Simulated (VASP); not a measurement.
Set up this calculation in VASP 6.6.1, as the native input.

```
Task                               : single point
Functional                         : PBE-based screened hybrid with 50 % exact exchange
Potentials or basis                : VASP PAW PBE potentials, release 64 (Ca_sv, Se)
Cutoff                             : 520 eV
k mesh                             : 4 × 4 × 4
Occupations                        : gaussian, width 0.01 eV
Spin                               : no spin polarisation
Dipole correction                  : no
Grid for exact exchange (PRECFOCK) : Normal
Share of exact exchange            : 0.5
Further INCAR settings             : ALGO = Normal; EDIFF = 1e-06; NBANDS = 15
Screening parameter                : 0.3 1/Å
```

CaSe:

```
CELL_PARAMETERS angstrom
3.63478 0.00000 0.00000
0.00000 3.63478 0.00000
0.00000 0.00000 3.63478
ATOMIC_POSITIONS crystal
Ca 0.00000 0.00000 0.00000
Se 0.50000 0.50000 0.50000
```

These files were run (other wordings do the same):

POSCAR

```
CaSe
1.0
    3.6347849122      0.0000000000      0.0000000000
    0.0000000000      3.6347849122      0.0000000000
    0.0000000000      0.0000000000      3.6347849122
Ca Se
1 1
Direct
    0.0000000000      0.0000000000      0.0000000000
    0.5000000000      0.5000000000      0.5000000000
```

INCAR.step1

```
PREC = Accurate ; ENCUT = 520
EDIFF = 1E-5 ; ISMEAR = 0
SIGMA = 0.01 ; LREAL = F
LASPH = T ; NELM = 80
ALGO = Normal ; ISIF = 2
LWAVE = T ; LCHARG = F
GGA = PE ; NBANDS = 15
```

INCAR.step2

```
PREC = Accurate ; ENCUT = 520
EDIFF = 1E-6 ; ISMEAR = 0
SIGMA = 0.01 ; LREAL = F
LASPH = T ; NELM = 80
ALGO = Normal ; ISIF = 2
LWAVE = F ; LCHARG = F
GGA = PE ; LHFCALC = T
AEXX = 0.5 ; HFSCREEN = 0.3
PRECFOCK = Normal ; ISTART = 1
NBANDS = 15
```

KPOINTS

```
regular mesh
0
Gamma
  4 4 4
```

Potentials or basis: VASP PAW PBE potentials, release 64 (Ca_sv, Se).

Launch:

```bash
$ cat potpaw_PBE.64/Ca_sv/POTCAR potpaw_PBE.64/Se/POTCAR > POTCAR
$ cp INCAR.step1 INCAR
$ mpirun -np 1 vasp_std > vasp.out
$ cp INCAR.step2 INCAR
$ mpirun -np 1 vasp_std > vasp.out
```

Results of the run:

```json
{"Pressure": "-0.1 GPa", "Band gap on the k mesh": "2.03 eV"}
```

Caveat: the k points lie up to 0.43 Å⁻¹ apart; the structure was generated, so it needn't be the stable form of CaSe; the PAW data sets were made with another functional, which shifts forces and pressure a little.

It took 20 min on 1 thread of Oxide Virtual Turin-like Processor (shared host), peak memory 0.24 GiB.
